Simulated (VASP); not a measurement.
Set up this calculation in VASP 6.6.1, as the native input.

```
Task                   : single point
Functional             : PBE
Potentials or basis    : VASP PAW PBE potentials, release 64 (O, H, C)
Cutoff                 : 520 eV
k mesh                 : 1 × 1 × 1
Occupations            : fermi-dirac, width 0.05 eV
Spin                   : no spin polarisation
Dipole correction      : no
Further INCAR settings : ALGO = Normal; EDIFF = 1e-06; NBANDS = 38
```

The structure of H12CO5 lies in POSCAR:

```
H12CO5
1.0
    6.2411070000      0.0000000000      0.0000000000
    0.0000000000      6.2411070000      0.0000000000
    0.0000000000      0.0000000000      6.2411070000
O H C
5 12 1
Direct
    0.9766696838      0.1040520536      0.1989871348
    0.4127793355      0.1922094910      0.0419957549
    0.5217664110      0.8161853338      0.8333297282
    0.8486154780      0.3610417190      0.5904881938
    0.1660923295      0.6562457590      0.5925070665
    0.8742038872      0.1075610465      0.0857700405
    0.9121298513      0.1757700998      0.3227472306
    0.2558360240      0.1843102514      0.0800338786
    0.4338012471      0.3332581864     -0.0357789091
    0.5060800912      0.9477485324      0.9156708898
    0.6224376541      0.8523808356      0.7170362565
    0.9683538513      0.4677535572      0.6249852791
    0.7160107974      0.4401783209      0.6202745763
    0.1243689621      0.6964309377      0.2692150607
    0.2761369097      0.6961265045      0.6972641232
    0.3155850396      0.8672660155      0.3894501408
    0.3795640741      0.5844475988      0.3411894717
    0.2555476136      0.7061727992      0.3858770567
```

These files were run (other wordings do the same):

INCAR

```
SYSTEM = H12CO5
PREC = Accurate
ENCUT = 520
EDIFF = 1E-6
ISMEAR = -1
SIGMA = 0.05
LREAL = .False.
LASPH = .True.
NELM = 120
ALGO = Normal
ISIF = 2
LWAVE = .False.
LCHARG = .False.
GGA = PE
NBANDS = 38
GGA_COMPAT = .False.
```

KPOINTS

```
regular mesh
0
Gamma
  1 1 1
  0 0 0
```

Potentials or basis: VASP PAW PBE potentials, release 64 (O, H, C).

The run is started by

```bash
$ cat potpaw_PBE.64/O/POTCAR potpaw_PBE.64/H/POTCAR potpaw_PBE.64/C/POTCAR > POTCAR
$ mpirun -np 1 vasp_gam > vasp.out
```

Results of the run:

```yaml
Pressure: -1.0 GPa
Largest_force: 1.835 eV/Å
```

Caveat: the k points lie up to 1.01 Å⁻¹ apart, too coarse for converged energies, forces and pressures; the atoms stand as in a frame of molecular dynamics.

Run time: 28 s on 1 thread of AMD EPYC (Zen 3) (shared host), peak memory 0.27 GiB.
